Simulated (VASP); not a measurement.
A run of VASP 6.6.1:

INCAR

```
PREC = Accurate
ENCUT = 600
EDIFF = 1E-6
ISMEAR = -1
SIGMA = 0.3
LREAL = F
LASPH = T
NELM = 200
ALGO = Normal
ISIF = 2
LWAVE = F
LCHARG = F
ISPIN = 2
MAGMOM = 2
LORBIT = 11
LMAXMIX = 4
GGA = PE
NBANDS = 15
GGA_COMPAT = F
```

The input KPOINTS:

```
Automatic mesh
0
Gamma
  13 13 13
```

POSCAR

```
Ni
1.0
    0.0000000000      1.7760000000      1.7760000000
    1.7760000000      0.0000000000      1.7760000000
    1.7760000000      1.7760000000      0.0000000000
Ni
1
Direct
    0.0000000000      0.0000000000      0.0000000000
```

Potentials or basis: VASP PAW PBE potentials, release 64 (Ni).

The run is started by

```console
$ cat potpaw_PBE.64/Ni/POTCAR > POTCAR
$ mpirun -np 1 vasp_std > vasp.out
```

Hardware: 1 thread of Intel Xeon 8481C, with other jobs on the host.

Problem. How long does it take, and how much memory?

Solution. Wall time 47 s on 1 thread of Intel Xeon 8481C, with other jobs on the host, peak memory 0.15 GiB. Counts: scf iterations 18, k points 84.
